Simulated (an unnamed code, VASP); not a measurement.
Two plane-wave programs on La

```xyz
2
Lattice="3.4514 0.0000 0.0000 -1.7257 2.9890 0.0000 0.0000 0.0000 5.5912" Properties=species:S:1:pos:R:3 pbc="T T T"
La    0.0000    1.9926    1.3978
La    1.7257    0.9963    4.1934
```

Alike in both runs: task relaxation of cell and atoms; functional PBE; k mesh 12 × 12 × 7; occupations fermi-dirac, width 0.05 eV; no spin polarisation.

|  | VASP | unnamed code |
| --- | --- | --- |
| version | VASP 6.6.1 | unnamed code |
| potentials or method | VASP PAW PBE potentials, release 64 (La) | PAW with the unnamed code's default frozen-core files, scalar-relativistic |
| plane-wave cutoff (eV) | 600 | 420 |
| valence electrons in the cell | 22 | 22 |

|  | VASP | unnamed code | unnamed code less VASP |
| --- | --- | --- | --- |
| relaxed volume (Å³/atom) | 37.76 | 37.65 | -0.103 |
| relaxed cell length with the largest relative difference (Å) | 6.085 | 6.076 | -0.0092 |

Spin-orbit coupling is off throughout. Noted on VASP's run: the volume moved by over 15 %.
